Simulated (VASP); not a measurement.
# ZnSe (F-43m) in VASP: single point with PBE0

Aim: the single point of ZnSe with PBE0.

All numbers are computed with VASP 6.6.1; they aren't measurements. Logs are shortened: lines on timing, memory, paths and dates and some standing lists are left out, and cuts for length are marked.

### Step 1. The cell of the first run

The structure is cubic, space group F-43m (No. 216). Conventional cell: a = 5.574 Å, b = 5.574 Å, c = 5.574 Å, α = 90.00°, β = 90.00°, γ = 90.00°. Zn (site symmetry -43m) has 4 Se at 2.41 Å within 3.2 Å. Within 3.2 Å of Se (site symmetry -43m) lie 4 Zn at 2.41 Å.

### Step 2. Single point, PBE0

Contents of POSCAR:

```
ZnSe
1.0
    0.0000000000      2.7869398680      2.7869398680
    2.7869398680      0.0000000000      2.7869398680
    2.7869398680      2.7869398680      0.0000000000
Zn Se
1 1
Direct
    0.0000000000      0.0000000000      0.0000000000
    0.2500000000      0.2500000000      0.2500000000
```

Contents of INCAR.step1:

```
SYSTEM = ZnSe
PREC = Accurate
ENCUT = 400
EDIFF = 1E-5
ISMEAR = 0
SIGMA = 0.01
LREAL = .FALSE.
LASPH = .TRUE.
NELM = 120
ALGO = Normal
ISIF = 2
LWAVE = .TRUE.
LCHARG = .FALSE.
GGA = PE
NBANDS = 16
GGA_COMPAT = .FALSE.
```

Contents of INCAR.step2:

```
SYSTEM = ZnSe
PREC = Accurate
ENCUT = 400
EDIFF = 1E-6
ISMEAR = 0
SIGMA = 0.01
LREAL = .FALSE.
LASPH = .TRUE.
NELM = 120
ALGO = Normal
ISIF = 2
LWAVE = .FALSE.
LCHARG = .FALSE.
GGA = PE
LHFCALC = .TRUE.
AEXX = 0.25
PRECFOCK = Normal
ISTART = 1
NBANDS = 16
GGA_COMPAT = .FALSE.
```

Contents of KPOINTS:

```
regular mesh
0
G
  2 2 2
  0 0 0
```

Potentials or basis: VASP PAW PBE potentials, release 64 (Zn, Se).

Started as:

```console
$ cat potpaw_PBE.64/Zn/POTCAR potpaw_PBE.64/Se/POTCAR > POTCAR
$ cp INCAR.step1 INCAR
$ mpirun -np 1 vasp_std > vasp.out
$ cp INCAR.step2 INCAR
$ mpirun -np 1 vasp_std > vasp.out
```

OUTCAR:

```text
SYSTEM = ZnSe
   PREC = Accurate
   ENCUT = 400
   EDIFF = 1E-6
   ISMEAR = 0
   LREAL = .FALSE.
   LASPH = .TRUE.
   NELM = 120
   ISIF = 2
   GGA = PE
   LHFCALC = .TRUE.
   AEXX = 0.25
   PRECFOCK = Normal
   ISTART = 1

 ion  position               nearest neighbor table
   1  0.000  0.000  0.000-   2 2.41   2 2.41   2 2.41   2 2.41
   2  0.250  0.250  0.250-   1 2.41   1 2.41   1 2.41   1 2.41

  LATTYP: Found a face centered cubic cell.
 ALAT       =     5.5738797360

  Lattice vectors:

 A1 = (   0.0000000000,   2.7869398680,   2.7869398680)
 A2 = (   2.7869398680,   0.0000000000,   2.7869398680)
 A3 = (   2.7869398680,   2.7869398680,   0.0000000000)

Analysis of symmetry for initial positions (statically):
=====================================================================
 Subroutine PRICEL returns:
 Original cell was already a primitive cell.

 Routine SETGRP: Setting up the symmetry group for a
 face centered cubic supercell.

 Subroutine GETGRP returns: Found 24 space group operations
 (whereof 24 operations were pure point group operations)
 out of a pool of 48 trial point group operations.

The static configuration has the point symmetry T_d .

Analysis of symmetry for dynamics (positions and initial velocities):
=====================================================================
 Subroutine PRICEL returns:
 Original cell was already a primitive cell.

 Routine SETGRP: Setting up the symmetry group for a
 face centered cubic supercell.

 Subroutine GETGRP returns: Found 24 space group operations
 (whereof 24 operations were pure point group operations)
 out of a pool of 48 trial point group operations.

The dynamic configuration has the point symmetry T_d .

 Subroutine INISYM returns: Found 24 space group operations
 (whereof 24 operations are pure point group operations),
 and found     1 'primitive' translations

----------------------------------------------------------------------------------------

                                     Primitive cell

  volume of cell :      43.2925

  direct lattice vectors                    reciprocal lattice vectors
     0.000000000  2.786939868  2.786939868    -0.179408248  0.179408248  0.179408248
     2.786939868  0.000000000  2.786939868     0.179408248 -0.179408248  0.179408248
     2.786939868  2.786939868  0.000000000     0.179408248  0.179408248 -0.179408248

  length of vectors
     3.941328159  3.941328159  3.941328159     0.310744201  0.310744201  0.310744201

  position of ions in fractional coordinates (direct lattice)
     0.000000000  0.000000000  0.000000000
     0.250000000  0.250000000  0.250000000

  ion indices of the primitive-cell ions
   primitive index   ion index
                 1           1
                 2           2

----------------------------------------------------------------------------------------

 KPOINTS: regular mesh

Automatic generation of k-mesh.
 Grid dimensions read from file:
 generate k-points for:    2    2    2

 Generating k-lattice:

  Cartesian coordinates                     Fractional coordinates (reciprocal lattice)
    -0.089704124  0.089704124  0.089704124     0.500000000  0.000000000  0.000000000
     0.089704124 -0.089704124  0.089704124     0.000000000  0.500000000  0.000000000
     0.089704124  0.089704124 -0.089704124     0.000000000  0.000000000  0.500000000

  Length of vectors
     0.155372101  0.155372101  0.155372101

  Shift w.r.t. Gamma in fractional coordinates (k-lattice)
     0.000000000  0.000000000  0.000000000

 Subroutine IBZKPT returns following result:
 ===========================================

 Found      3 irreducible k-points:

 Following reciprocal coordinates:
            Coordinates               Weight
  0.000000  0.000000  0.000000      1.000000
  0.500000  0.000000  0.000000      4.000000
  0.500000  0.500000  0.000000      3.000000
   k-points           NKPTS =      3   k-points in BZ     NKDIM =      8   number of bands    NBANDS=     16
   number of dos      NEDOS =    301   number of ions     NIONS =      2
   total plane-waves  NPLWV =  21952
   dimension x,y,z NGX =    28 NGY =   28 NGZ =   28
   dimension x,y,z NGXF=    56 NGYF=   56 NGZF=   56
   ions per type =               1   1
   NGX,Y,Z   is equivalent  to a cutoff of  11.81, 11.81, 11.81 a.u.
   NGXF,Y,Z  is equivalent  to a cutoff of  23.62, 23.62, 23.62 a.u.
 SYSTEM =  ZnSe
   PREC   = accura    normal or accurate (medium, high low for compatibility)
   ISTART =      1    job   : 0-new  1-cont  2-samecut
   ICHARG =      0    charge: 1-file 2-atom 10-const
   ISPIN  =      1    spin polarized calculation?
   LNONCOLLINEAR =      F non collinear calculations
   LSORBIT =      F    spin-orbit coupling
   LASPH  =      T    aspherical Exc in radial PAW
   ENCUT  =  400.0 eV  29.40 Ry    5.42 a.u.   6.43  6.43  6.43*2*pi/ulx,y,z
   NELM   =    120;   NELMIN=  2; NELMDL=  0     # of ELM steps
   EDIFF  = 0.1E-05   stopping-criterion for ELM
   LREAL  =      F    real-space projection
   EDIFFG = 0.1E-04   stopping-criterion for IOM
   NSW    =      0    number of steps for IOM
   IBRION =     -1    ionic relax: 0-MD 1-quasi-New 2-CG
   NFREE  =      0    steps in history (QN), initial steepest desc. (CG)
   ISIF   =      2    stress and relaxation
   ISYM   =      3    0-nonsym 1-usesym 2-fastsym
   POTIM  = 0.5000    time-step for ionic-motion
   TEBEG  =    0.0;   TEEND  =   0.0 temperature during run
   PSTRESS=    0.0 pullay stress
   NELECT =      18.0000    total number of electrons
   NUPDOWN=      -1.0000    fix difference up-down
   EMIN   =  10.00;   EMAX   =-10.00  energy-range for DOS
   EFERMI =   0.00;   METHOD = LEGACY
   ISMEAR =     0;   SIGMA  =   0.01  broadening in eV -4-tet -1-fermi 0-gaus
   EFERMI_NEDOS =   21; number of points for ismear=-14 and -15
   IALGO  =     38    algorithm
   IMIX   =      1    mixing-type and parameters
     AMIX     =   0.40;   BMIX     =  1.00
     AMIX_MAG =   1.60;   BMIX_MAG =  1.00
  volume/ion in A,a.u.               =      21.65       146.08
  Fermi-wavevector in a.u.,A,eV,Ry     =   1.221879  2.309016 20.313327  1.492987
  Thomas-Fermi vector in A             =   2.357045
   LORBIT       =      0    0 simple, 1 ext, 2 COOP (PROOUT), +10 PAW based schemes
   GGA     = PE    functional components
   LHFCALC =     T    Hartree Fock is set to
   PRECFOCK=normal    Normal, Fast or Accurate (Low or Medium for compatibility)
   ENCUT4O =  -1.0   cutoff for four orbital integrals eV
   NKREDX  =     1    reduce k-point grid by
   NKREDY  =     1    reduce k-point grid by
   NKREDZ  =     1    reduce k-point grid by
   AEXX    =    0.2500 exact exchange contribution
   HFSCREEN=    0.0000 screening length (either q_TF or 0.3 A-1)
   HFSCREENC=   0.0000 screening length for correlation (either q_TF or 0.3 A-1)
   ENCUTFOCK=  -1.0 apply spherical cutoff to Coloumb kernel
   IVDW    =     0    specifies the selected vdW correction
   LEPSILON=     F    determine dielectric tensor
   LRPA    =     F    only Hartree local field effects (RPA)
 non-spin polarized calculation
 Gauss-broadening in eV      SIGMA  =   0.01
  energy-cutoff  :      400.00
  volume of cell :       43.29
 maximum number of plane-waves:       790
 NGX is ok and might be reduce to    28

 number of electron      17.9999997 magnetization

 Free energy of the ion-electron system (eV)
  ---------------------------------------------------
  ext. energy  EPLUGINS =         0.00000000
  ---------------------------------------------------
  free energy    TOTEN  =        -6.74798224 eV

  energy without entropy =       -6.74798224  energy(sigma->0) =       -6.74798224

 E-fermi :   1.1954     XC(G=0):  -7.4025

 val. band max:        1.1028537280   @ k =   0.0000   0.0000   0.0000
 cond. band min:       4.7907910374   @ k =   0.0000   0.0000   0.0000
 fundamental gap:      3.6879373094
 Fermi energy:         1.1953960867

 k-point     1 :       0.0000    0.0000    0.0000
  band No.  band energies     occupation
      1     -13.3991      2.00000
      2      -7.4386      2.00000
      3      -7.4386      2.00000
      4      -7.4386      2.00000
      5      -7.0764      2.00000
      6      -7.0764      2.00000
[... 8 lines left out ...]
     15      14.7688      0.00000
     16      14.7688      0.00000

 k-point     2 :       0.5000    0.0000    0.0000
  band No.  band energies     occupation
      1     -12.4316      2.00000
      2      -7.3497      2.00000
      3      -7.3497      2.00000
      4      -7.0606      2.00000
      5      -7.0606      2.00000
      6      -6.8621      2.00000
[... 8 lines left out ...]
     15      16.6782      0.00000
     16      16.6782      0.00000

 k-point     3 :       0.5000    0.5000    0.0000
  band No.  band energies     occupation
      1     -12.1042      2.00000
      2      -7.3103      2.00000
      3      -7.1935      2.00000
      4      -7.1935      2.00000
      5      -7.0278      2.00000
      6      -6.8054      2.00000
[... 8 lines left out ...]
     15      17.4430      0.00000
     16      18.0376      0.00000

------------------------ aborting loop because EDIFF is reached ----------------------------------------

  FORCE on cell =-STRESS in cart. coord.  units (eV):
  Direction    XX          YY          ZZ          XY          YZ          ZX
  --------------------------------------------------------------------------------------
  -------------------------------------------------------------------------------------
  Total        2.8278587      2.8278587      2.8278587     -0.0000000     -0.0000000     -0.0000000
  in kB      104.6539190    104.6539190    104.6539190     -0.0000000     -0.0000000     -0.0000000
  external PRESSURE =     104.6539190 kB  Pullay stress =       0.0000000 kB

 VOLUME and BASIS-vectors are now :
 -----------------------------------------------------------------------------
  energy-cutoff  :      400.00
  volume of cell :       43.29
      direct lattice vectors                 reciprocal lattice vectors
     0.000000000  2.786939868  2.786939868    -0.179408248  0.179408248  0.179408248
     2.786939868  0.000000000  2.786939868     0.179408248 -0.179408248  0.179408248
     2.786939868  2.786939868  0.000000000     0.179408248  0.179408248 -0.179408248

 POSITION                                       TOTAL-FORCE (eV/Angst)
 -----------------------------------------------------------------------------------
      0.00000      0.00000      0.00000         0.000000      0.000000      0.000000
      1.39347      1.39347      1.39347        -0.000000     -0.000000     -0.000000
 -----------------------------------------------------------------------------------
    total drift:                                0.000280      0.000171      0.000141

  FREE ENERGIE OF THE ION-ELECTRON SYSTEM (eV)
  ---------------------------------------------------
  free  energy   TOTEN  =        -6.7479822428 eV

  energy  without entropy=       -6.7479822428  energy(sigma->0) =       -6.74798224
```

Wall time 16 s (1 thread of Intel Xeon 8481C, shared host); peak memory 0.16 GiB.

What came out:

```yaml
Free_energy: -6.7480 eV
Pressure: 10.5 GPa
Band_gap_on_the_k_mesh: 3.69 eV
```

Levels at points of the mesh, in eV from the valence-band top:
```tsv
k point	band 6	band 7	band 8	band 9	band 10	band 11	band 12	band 13
(0.00, 0.00, 0.00)	-8.18	0.00	0.00	0.00	3.69	7.77	7.77	7.77
(0.50, 0.00, 0.00)	-7.96	-5.81	-0.99	-0.99	4.71	8.33	8.33	10.75
(0.50, 0.50, 0.00)	-7.91	-5.37	-2.48	-2.48	4.63	5.41	13.58	14.03
```

Caveat: the k points lie up to 0.98 Å⁻¹ apart; the PAW data sets were made with another functional, which shifts forces and pressure a little.
